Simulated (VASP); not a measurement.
Write the native input for VASP 6.6.1 that does the following.

| Quantity | Value |
| --- | --- |
| Task | single point |
| Functional | PBE |
| Potentials or basis | VASP PAW PBE potentials, release 64 (Be, S) |
| Cutoff | 520 eV |
| k mesh | 6 × 6 × 6 |
| Occupations | gaussian, width 0.01 eV |
| Spin | no spin polarisation |
| Dipole correction | no |
| Further INCAR settings | ALGO = Normal; EDIFF = 1e-06; NBANDS = 11 |

The structure of BeS lies in POSCAR:

```
BeS
1.0
   -0.0219892001      2.4366600925      2.4366600925
    2.4366600925     -0.0219892001      2.4366600925
    2.4366600925      2.4366600925     -0.0219892001
Be S
1 1
Direct
   -0.0004183683     -0.0004183683     -0.0004183683
    0.2504183683      0.2504183683      0.2504183683
```

This cell differs from its parent crystal: epitaxial 111 strain +1.0%.

One way to write it, as run:

INCAR

```
ALGO = Normal
EDIFF = 1E-6
ENCUT = 520
GGA = PE
ISIF = 2
ISMEAR = 0
LASPH = True
LCHARG = True
LELF = True
LREAL = False
LVHAR = True
LWAVE = False
NBANDS = 11
NELM = 80
PREC = Accurate
SIGMA = 0.01
```

KPOINTS

```
k-points
0
Gamma
  6 6 6
```

Potentials or basis: VASP PAW PBE potentials, release 64 (Be, S).

The run is started by

```sh
$ cat potpaw_PBE.64/Be/POTCAR potpaw_PBE.64/S/POTCAR > POTCAR
$ mpirun -np 1 vasp_std > vasp.out
```

Results of the run:

```
Pressure               : -1.0 GPa
Largest force          : 0.004 eV/Å
Band gap on the k mesh : 3.11 eV, indirect (least direct gap 5.51 eV)
```

Caveat: the cell differs from its parent crystal (epitaxial 111 strain +1.0%).

It used 7.8 s of CPU time on 1 thread of Intel Xeon 6975P-C (shared host).
